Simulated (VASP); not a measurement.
# InGaP2 (P-4m2) in VASP: notebook

The runs below take InGaP2 through single point, with PBE, r2SCAN.

Program: VASP 6.6.1. These are calculated values, not measurements. Logs are shortened: lines on timing, memory, paths and dates and some standing lists are left out, and cuts for length are marked.

## 1. The cell of the first run

Symmetry: P-4m2, No. 115, tetragonal system. The conventional cell has a = 4.123 Å, b = 4.123 Å, c = 5.873 Å, α = 90.00°, β = 90.00°, γ = 90.00°. Ga (site symmetry -4m2) has 4 P at 2.46 Å within 3.3 Å. P (site symmetry 2mm) has 2 Ga at 2.46 Å and 2 In at 2.60 Å within 3.3 Å. Within 3.4 Å of In (site symmetry -4m2) lie 4 P at 2.60 Å.

## 2. Single point, PBE (volume changed by +6%)

Input file INCAR:

```
PREC = Accurate
ENCUT = 500
EDIFF = 1E-6
ISMEAR = 0
SIGMA = 0.01
LREAL = F
LASPH = T
NELM = 120
ALGO = Normal
ISIF = 2
LWAVE = F
LCHARG = F
GGA = PE
NBANDS = 26
GGA_COMPAT = F
```

Input file KPOINTS:

```
regular mesh
0
Gamma
  6 6 4
```

Input file POSCAR:

```
InGaP2
1.0
    4.1234040773      0.0000000000      0.0000000000
    0.0000000000      4.1234040773      0.0000000000
    0.0000000000      0.0000000000      5.8726027939
Ga P In
1 2 1
Direct
    0.0000000000      0.0000000000      0.0000000000
    0.0000000000      0.5000000000      0.2291933904
    0.5000000000      0.0000000000      0.7708066096
    0.5000000000      0.5000000000      0.5000000000
```

Potentials or basis: VASP PAW PBE potentials, release 64 (Ga_d, P, In_d).

The run is started by

```bash
$ cat potpaw_PBE.64/Ga_d/POTCAR potpaw_PBE.64/P/POTCAR potpaw_PBE.64/In_d/POTCAR > POTCAR
$ mpirun -np 1 vasp_std > vasp.out
```

OUTCAR:

```text
PREC = Accurate
   ENCUT = 500
   EDIFF = 1E-6
   ISMEAR = 0
   LREAL = F
   LASPH = T
   NELM = 120
   ISIF = 2
   GGA = PE

 ion  position               nearest neighbor table
   1  0.000  0.000  0.000-   2 2.46   3 2.46   2 2.46   3 2.46
   2  0.000  0.500  0.229-   1 2.46   1 2.46   4 2.60   4 2.60
   3  0.500  0.000  0.771-   1 2.46   1 2.46   4 2.60   4 2.60
   4  0.500  0.500  0.500-   2 2.60   3 2.60   3 2.60   2 2.60

  LATTYP: Found a simple tetragonal cell.
 ALAT       =     4.1234040773
 C/A-ratio  =     1.4242122974

  Lattice vectors:

 A1 = (   4.1234040773,   0.0000000000,   0.0000000000)
 A2 = (   0.0000000000,   4.1234040773,   0.0000000000)
 A3 = (   0.0000000000,   0.0000000000,   5.8726027939)

Analysis of symmetry for initial positions (statically):
=====================================================================
 Subroutine PRICEL returns:
 Original cell was already a primitive cell.

 Routine SETGRP: Setting up the symmetry group for a
 simple tetragonal supercell.

 Subroutine GETGRP returns: Found  8 space group operations
 (whereof  8 operations were pure point group operations)
 out of a pool of 16 trial point group operations.

The static configuration has the point symmetry D_2d.

Analysis of symmetry for dynamics (positions and initial velocities):
=====================================================================
 Subroutine PRICEL returns:
 Original cell was already a primitive cell.

 Routine SETGRP: Setting up the symmetry group for a
 simple tetragonal supercell.

 Subroutine GETGRP returns: Found  8 space group operations
 (whereof  8 operations were pure point group operations)
 out of a pool of 16 trial point group operations.

The dynamic configuration has the point symmetry D_2d.

 Subroutine INISYM returns: Found  8 space group operations
 (whereof  8 operations are pure point group operations),
 and found     1 'primitive' translations

----------------------------------------------------------------------------------------

                                     Primitive cell

  volume of cell :      99.8487

  direct lattice vectors                    reciprocal lattice vectors
     4.123404077  0.000000000  0.000000000     0.242518070  0.000000000  0.000000000
     0.000000000  4.123404077  0.000000000     0.000000000  0.242518070  0.000000000
     0.000000000  0.000000000  5.872602794     0.000000000  0.000000000  0.170282247

  length of vectors
     4.123404077  4.123404077  5.872602794     0.242518070  0.242518070  0.170282247

  position of ions in fractional coordinates (direct lattice)
     0.000000000  0.000000000  0.000000000
     0.000000000  0.500000000  0.229193390
     0.500000000  0.000000000  0.770806610
     0.500000000  0.500000000  0.500000000

  ion indices of the primitive-cell ions
   primitive index   ion index
                 1           1
                 2           2
                 3           3
                 4           4

----------------------------------------------------------------------------------------

 KPOINTS: regular mesh

Automatic generation of k-mesh.
 Grid dimensions read from file:
 generate k-points for:    6    6    4

 Generating k-lattice:

  Cartesian coordinates                     Fractional coordinates (reciprocal lattice)
     0.040419678  0.000000000  0.000000000     0.166666667  0.000000000  0.000000000
     0.000000000  0.040419678  0.000000000     0.000000000  0.166666667  0.000000000
     0.000000000  0.000000000  0.042570562     0.000000000  0.000000000  0.250000000

  Length of vectors
     0.040419678  0.040419678  0.042570562

  Shift w.r.t. Gamma in fractional coordinates (k-lattice)
     0.000000000  0.000000000  0.000000000

 Subroutine IBZKPT returns following result:
 ===========================================

 Found     30 irreducible k-points:

 Following reciprocal coordinates:
            Coordinates               Weight
  0.000000  0.000000  0.000000      1.000000
  0.166667  0.000000  0.000000      4.000000
  0.333333  0.000000  0.000000      4.000000
  0.500000  0.000000  0.000000      2.000000
  0.166667  0.166667  0.000000      4.000000
  0.333333  0.166667  0.000000      8.000000
[... 16 lines left out ...]
  0.333333  0.000000  0.500000      4.000000
  0.500000  0.000000  0.500000      2.000000
 [... further k-points ...]
   k-points           NKPTS =     30   k-points in BZ     NKDIM =     30   number of bands    NBANDS=     26
   number of dos      NEDOS =    301   number of ions     NIONS =      4
   total plane-waves  NPLWV =  43200
   dimension x,y,z NGX =    30 NGY =   30 NGZ =   48
   dimension x,y,z NGXF=    60 NGYF=   60 NGZF=   96
   ions per type =               1   2   1
   NGX,Y,Z   is equivalent  to a cutoff of  12.10, 12.10, 13.59 a.u.
   NGXF,Y,Z  is equivalent  to a cutoff of  24.19, 24.19, 27.18 a.u.
 SYSTEM =  unknown system
   PREC   = accura    normal or accurate (medium, high low for compatibility)
   ISTART =      0    job   : 0-new  1-cont  2-samecut
   ICHARG =      2    charge: 1-file 2-atom 10-const
   ISPIN  =      1    spin polarized calculation?
   LNONCOLLINEAR =      F non collinear calculations
   LSORBIT =      F    spin-orbit coupling
   LASPH  =      T    aspherical Exc in radial PAW
   ENCUT  =  500.0 eV  36.75 Ry    6.06 a.u.   7.52  7.52 10.71*2*pi/ulx,y,z
   NELM   =    120;   NELMIN=  2; NELMDL= -5     # of ELM steps
   EDIFF  = 0.1E-05   stopping-criterion for ELM
   LREAL  =      F    real-space projection
   EDIFFG = 0.1E-04   stopping-criterion for IOM
   NSW    =      0    number of steps for IOM
   IBRION =     -1    ionic relax: 0-MD 1-quasi-New 2-CG
   NFREE  =      0    steps in history (QN), initial steepest desc. (CG)
   ISIF   =      2    stress and relaxation
   ISYM   =      2    0-nonsym 1-usesym 2-fastsym
   POTIM  = 0.5000    time-step for ionic-motion
   TEBEG  =    0.0;   TEEND  =   0.0 temperature during run
   PSTRESS=    0.0 pullay stress
   NELECT =      36.0000    total number of electrons
   NUPDOWN=      -1.0000    fix difference up-down
   EMIN   =  10.00;   EMAX   =-10.00  energy-range for DOS
   EFERMI =   0.00;   METHOD = LEGACY
   ISMEAR =     0;   SIGMA  =   0.01  broadening in eV -4-tet -1-fermi 0-gaus
   EFERMI_NEDOS =   21; number of points for ismear=-14 and -15
   IALGO  =     38    algorithm
   IMIX   =      4    mixing-type and parameters
     AMIX     =   0.40;   BMIX     =  1.00
     AMIX_MAG =   1.60;   BMIX_MAG =  1.00
  volume/ion in A,a.u.               =      24.96       168.45
  Fermi-wavevector in a.u.,A,eV,Ry     =   1.165185  2.201880 18.472030  1.357656
  Thomas-Fermi vector in A             =   2.301714
   LORBIT       =      0    0 simple, 1 ext, 2 COOP (PROOUT), +10 PAW based schemes
   GGA     = PE    functional components
   LHFCALC =     F    Hartree Fock is set to
   AEXX    =    0.0000 exact exchange contribution
   IVDW    =     0    specifies the selected vdW correction
   LEPSILON=     F    determine dielectric tensor
   LRPA    =     F    only Hartree local field effects (RPA)
 non-spin polarized calculation
 Gauss-broadening in eV      SIGMA  =   0.01
  energy-cutoff  :      500.00
  volume of cell :       99.85
 maximum number of plane-waves:      2574
   NGX = 15   NGY = 15   NGZ = 21

 number of electron      35.9999991 magnetization

 Free energy of the ion-electron system (eV)
  ---------------------------------------------------
  ext. energy  EPLUGINS =         0.00000000
  ---------------------------------------------------
  free energy    TOTEN  =       -17.36220733 eV

  energy without entropy =      -17.36220733  energy(sigma->0) =      -17.36220733

 E-fermi :   4.1419     XC(G=0):  -9.1198

 val. band max:        4.0522611606   @ k =   0.0000   0.0000   0.0000
 cond. band min:       4.4507110304   @ k =   0.0000   0.0000   0.0000
 fundamental gap:      0.3984498699
 Fermi energy:         4.1419397092

 k-point     1 :       0.0000    0.0000    0.0000
  band No.  band energies     occupation
      1     -10.5105      2.00000
      2     -10.4614      2.00000
      3     -10.4614      2.00000
      4     -10.4317      2.00000
      5     -10.3924      2.00000
      6     -10.0878      2.00000
[... 18 lines left out ...]
     25      12.1260      0.00000
     26      13.0061      0.00000

 k-point     2 :       0.1667    0.0000    0.0000
  band No.  band energies     occupation
      1     -10.5061      2.00000
      2     -10.4670      2.00000
      3     -10.4607      2.00000
      4     -10.4292      2.00000
      5     -10.3940      2.00000
      6     -10.0759      2.00000
[... 18 lines left out ...]
     25      12.0599      0.00000
     26      12.1350      0.00000

 k-point     3 :       0.3333    0.0000    0.0000
  band No.  band energies     occupation
      1     -10.4998      2.00000
      2     -10.4762      2.00000
      3     -10.4595      2.00000
      4     -10.4236      2.00000
      5     -10.3974      2.00000
      6     -10.0565      2.00000
[... 18 lines left out ...]
     25      10.8111      0.00000
     26      11.2634      0.00000

 k-point     4 :       0.5000    0.0000    0.0000
  band No.  band energies     occupation
      1     -10.4989      2.00000
      2     -10.4788      2.00000
      3     -10.4589      2.00000
      4     -10.4205      2.00000
      5     -10.3991      2.00000
      6     -10.0528      2.00000
[... 18 lines left out ...]
     25       9.8830      0.00000
     26      10.1143      0.00000
[... 496 lines left out ...]
      1     -10.5037      2.00000
      2     -10.4663      2.00000
      3     -10.4600      2.00000
      4     -10.4285      2.00000
      5     -10.3942      2.00000
      6     -10.0873      2.00000
[... 18 lines left out ...]
     25       9.9656      0.00000
     26      10.1218      0.00000

 k-point    23 :       0.3333    0.0000    0.5000
  band No.  band energies     occupation
      1     -10.5002      2.00000
      2     -10.4760      2.00000
      3     -10.4598      2.00000
      4     -10.4234      2.00000
      5     -10.3981      2.00000
      6     -10.0649      2.00000
[... 18 lines left out ...]
     25      10.4448      0.00000
     26      11.0661      0.00000

 k-point    24 :       0.5000    0.0000    0.5000
  band No.  band energies     occupation
      1     -10.5010      2.00000
      2     -10.4787      2.00000
      3     -10.4598      2.00000
      4     -10.4207      2.00000
      5     -10.4001      2.00000
      6     -10.0590      2.00000
[... 18 lines left out ...]
     25      11.3265      0.00000
     26      11.5812      0.00000

 [... further k-points ...]

------------------------ aborting loop because EDIFF is reached ----------------------------------------

  FORCE on cell =-STRESS in cart. coord.  units (eV):
  Direction    XX          YY          ZZ          XY          YZ          ZX
  --------------------------------------------------------------------------------------
  -------------------------------------------------------------------------------------
  Total       -2.1201673     -2.1201673     -2.1660498      0.0000000      0.0000000      0.0000000
  in kB      -34.0203127    -34.0203127    -34.7565454      0.0000000      0.0000000      0.0000000
  external PRESSURE =     -34.2657236 kB  Pullay stress =       0.0000000 kB

 VOLUME and BASIS-vectors are now :
 -----------------------------------------------------------------------------
  energy-cutoff  :      500.00
  volume of cell :       99.85
      direct lattice vectors                 reciprocal lattice vectors
     4.123404077  0.000000000  0.000000000     0.242518070  0.000000000  0.000000000
     0.000000000  4.123404077  0.000000000     0.000000000  0.242518070  0.000000000
     0.000000000  0.000000000  5.872602794     0.000000000  0.000000000  0.170282247

 POSITION                                       TOTAL-FORCE (eV/Angst)
 -----------------------------------------------------------------------------------
      0.00000      0.00000      0.00000         0.000000     -0.000000      0.000000
      0.00000      2.06170      1.34596         0.000000     -0.000000      0.054708
      2.06170      0.00000      4.52664         0.000000     -0.000000     -0.054708
      2.06170      2.06170      2.93630        -0.000000      0.000000      0.000000
 -----------------------------------------------------------------------------------
    total drift:                                0.000000      0.000000      0.000000

  FREE ENERGIE OF THE ION-ELECTRON SYSTEM (eV)
  ---------------------------------------------------
  free  energy   TOTEN  =       -17.3622073283 eV

  energy  without entropy=      -17.3622073283  energy(sigma->0) =      -17.36220733
```

It took 36 s on 1 thread of Intel Xeon 6975P-C (Granite Rapids), shared host; peak memory 0.23 GiB.

Results:

- Free energy: -17.3622 eV
- Pressure: -3.4 GPa
- Largest force: 0.055 eV/Å
- Band gap on the k mesh: 0.40 eV, direct

Forces on the atoms (eV/Å):
```
Ga   0.000  0.000  0.000
P    0.000  0.000  0.055
P    0.000  0.000 -0.055
In   0.000  0.000  0.000
```

Levels at points of the mesh, in eV from the valence-band top:
| k point | band 14 | band 15 | band 16 | band 17 | band 18 | band 19 | band 20 | band 21 | band 22 | band 23 |
| --- | --- | --- | --- | --- | --- | --- | --- | --- | --- | --- |
| (0.00, 0.00, 0.00) | -2.27 | -2.27 | -0.15 | 0.00 | 0.00 | 0.40 | 1.89 | 2.06 | 3.97 | 3.97 |
| (0.50, 0.00, 0.00) | -4.58 | -2.90 | -2.63 | -1.31 | -0.72 | 2.28 | 3.30 | 4.81 | 5.05 | 5.30 |
| (0.50, 0.50, 0.00) | -5.38 | -2.39 | -2.23 | -2.23 | -2.05 | 1.82 | 1.82 | 1.83 | 2.21 | 9.07 |
| (0.00, 0.00, 0.50) | -3.51 | -1.70 | -1.70 | -1.05 | -1.05 | 2.07 | 2.28 | 3.16 | 3.37 | 6.05 |
| (0.50, 0.00, 0.50) | -5.54 | -1.28 | -0.97 | -0.95 | -0.64 | 0.99 | 1.45 | 4.37 | 4.70 | 4.79 |
| (0.50, 0.50, 0.50) | -5.14 | -2.92 | -2.85 | -2.77 | -2.77 | 4.10 | 4.13 | 4.42 | 4.42 | 5.40 |

Caveat: spin-orbit coupling is left out, which moves the levels of the heavy elements.

## 3. Single point, r2SCAN (volume changed by -6%)

Input file POSCAR:

```
InGaP2
1.0
    3.9225862549      0.0000000000      0.0000000000
    0.0000000000      3.9225862549      0.0000000000
    0.0000000000      0.0000000000      5.5959801972
Ga P In
1 2 1
Direct
    0.0000000000      0.0000000000      0.0000000000
    0.0000000000      0.5000000000      0.2286480191
    0.5000000000      0.0000000000      0.7713519809
    0.5000000000      0.5000000000      0.5000000000
```

Input file INCAR.step1:

```
SYSTEM = InGaP2
  PREC = Accurate
  ENCUT = 550
  ISMEAR = 0
  SIGMA = 0.01
  LREAL = .FALSE.
  LASPH = .TRUE.
  NELM = 120
  NBANDS = 26
  GGA = PE
  ALGO = Normal
  EDIFF = 1E-5
  LWAVE = .TRUE.
  LCHARG = .FALSE.
  GGA_COMPAT = .FALSE.
```

Input file INCAR.step2:

```
SYSTEM = InGaP2
  PREC = Accurate
  ENCUT = 550
  EDIFF = 1E-6
  ISMEAR = 0
  SIGMA = 0.01
  LREAL = .FALSE.
  LASPH = .TRUE.
  NELM = 120
  ALGO = Normal
  ISIF = 2
  LWAVE = .FALSE.
  LCHARG = .FALSE.
  METAGGA = R2SCAN
  LMIXTAU = .TRUE.
  NBANDS = 26
  ISTART = 1
  GGA_COMPAT = .FALSE.
```

Input file KPOINTS:

```
regular mesh
0
G
  6 6 4
  0 0 0
```

Potentials or basis: VASP PAW PBE potentials, release 64 (Ga_d, P, In_d).

The run is started by

```bash
$ cat potpaw_PBE.64/Ga_d/POTCAR potpaw_PBE.64/P/POTCAR potpaw_PBE.64/In_d/POTCAR > POTCAR
$ cp INCAR.step1 INCAR
$ mpirun -np 1 vasp_std > vasp.out
$ cp INCAR.step2 INCAR
$ mpirun -np 1 vasp_std > vasp.out
```

Run time: 2.1 min. Hardware: 1 thread of Intel Xeon 6975P-C (Granite Rapids), shared host; peak memory 0.25 GiB.

The run converged. Its results:

- Free energy: -53.5546 eV
- Pressure: 5.4 GPa
- Largest force: 0.060 eV/Å
- Band gap on the k mesh: 1.67 eV, indirect (least direct gap 1.69 eV)

Forces in eV/Å, atoms in the order of the input:
```
Ga   0.000  0.000  0.000
P    0.000  0.000 -0.060
P    0.000  0.000  0.060
In   0.000  0.000  0.000
```

Stress tensor (GPa, compression positive):
```
5.33 0.00 0.00
0.00 5.33 0.00
0.00 0.00 5.41
```

Levels at points of the mesh, in eV from the valence-band top:
```csv
k point,band 15,band 16,band 17,band 18,band 19,band 20,band 21,band 22
"(0.00, 0.00, 0.00)",-2.90,-0.21,0.00,0.00,1.69,1.90,2.46,4.28
"(0.50, 0.00, 0.00)",-3.65,-3.35,-1.67,-0.94,2.86,4.16,5.43,5.76
"(0.50, 0.50, 0.00)",-3.05,-2.84,-2.84,-2.62,1.79,1.79,2.07,2.40
"(0.00, 0.00, 0.50)",-2.18,-2.18,-1.37,-1.37,2.35,2.38,3.79,4.29
"(0.50, 0.00, 0.50)",-1.64,-1.26,-1.21,-0.82,1.67,2.27,4.63,5.03
"(0.50, 0.50, 0.50)",-3.73,-3.61,-3.56,-3.56,4.75,4.75,5.03,5.26
```

Caveat: the PAW data sets were made with another functional, which shifts forces and pressure a little; spin-orbit coupling is left out, which moves the levels of the heavy elements.

## 4. Single point, r2SCAN (volume changed by -3%)

Input file POSCAR:

```
InGaP2
1.0
    3.9638796711      0.0000000000      0.0000000000
    0.0000000000      3.9638796711      0.0000000000
    0.0000000000      0.0000000000      5.6548895809
Ga P In
1 2 1
Direct
    0.0000000000      0.0000000000      0.0000000000
    0.0000000000      0.5000000000      0.2286480191
    0.5000000000      0.0000000000      0.7713519809
    0.5000000000      0.5000000000      0.5000000000
```

Input file INCAR.step1:

```
SYSTEM = InGaP2
PREC = Accurate
ENCUT = 550
ISMEAR = 0
SIGMA = 0.01
LREAL = .FALSE.
LASPH = .TRUE.
NELM = 120
NBANDS = 26
GGA = PE
ALGO = Normal
EDIFF = 1E-5
LWAVE = .TRUE.
LCHARG = .FALSE.
GGA_COMPAT = .FALSE.
```

Input file INCAR.step2:

```
SYSTEM = InGaP2
PREC = Accurate
ENCUT = 550
EDIFF = 1E-6
ISMEAR = 0
SIGMA = 0.01
LREAL = .FALSE.
LASPH = .TRUE.
NELM = 120
ALGO = Normal
ISIF = 2
LWAVE = .FALSE.
LCHARG = .FALSE.
METAGGA = R2SCAN
LMIXTAU = .TRUE.
NBANDS = 26
ISTART = 1
GGA_COMPAT = .FALSE.
```

Input file KPOINTS:

```
Automatic mesh
0
G
  6 6 4
  0 0 0
```

The run is started by

```bash
$ cat potpaw_PBE.64/Ga_d/POTCAR potpaw_PBE.64/P/POTCAR potpaw_PBE.64/In_d/POTCAR > POTCAR
$ cp INCAR.step1 INCAR
$ mpirun -np 1 vasp_std > vasp.out
$ cp INCAR.step2 INCAR
$ mpirun -np 1 vasp_std > vasp.out
```

It took 2.2 min on 1 thread of Intel Xeon 6975P-C (Granite Rapids), shared host; peak memory 0.25 GiB.

It converged, with:

```
Free energy            : -53.6210 eV
Pressure               : 2.4 GPa
Largest force          : 0.022 eV/Å
Band gap on the k mesh : 1.53 eV, direct
```

Forces in eV/Å, atoms in the order of the input:
```
Ga   0.000  0.000  0.000
P    0.000  0.000 -0.022
P    0.000  0.000  0.022
In   0.000  0.000  0.000
```

Levels at points of the mesh, in eV from the valence-band top:
```tsv
k point	band 16	band 17	band 18	band 19	band 20	band 21
(0.00, 0.00, 0.00)	-0.20	0.00	0.00	1.53	1.95	2.42
(0.50, 0.00, 0.00)	-3.20	-1.61	-0.89	2.81	4.09	5.35
(0.50, 0.50, 0.00)	-2.72	-2.72	-2.51	1.86	1.86	2.09
(0.00, 0.00, 0.50)	-2.09	-1.30	-1.30	2.40	2.40	3.73
(0.50, 0.00, 0.50)	-1.20	-1.16	-0.78	1.59	2.18	4.65
(0.50, 0.50, 0.50)	-3.46	-3.40	-3.40	4.74	4.74	4.93
```

Caveat: the PAW data sets were made with another functional, which shifts forces and pressure a little; spin-orbit coupling is left out, which moves the levels of the heavy elements. A k mesh can miss the band edges.

[end of part 1 of 2]
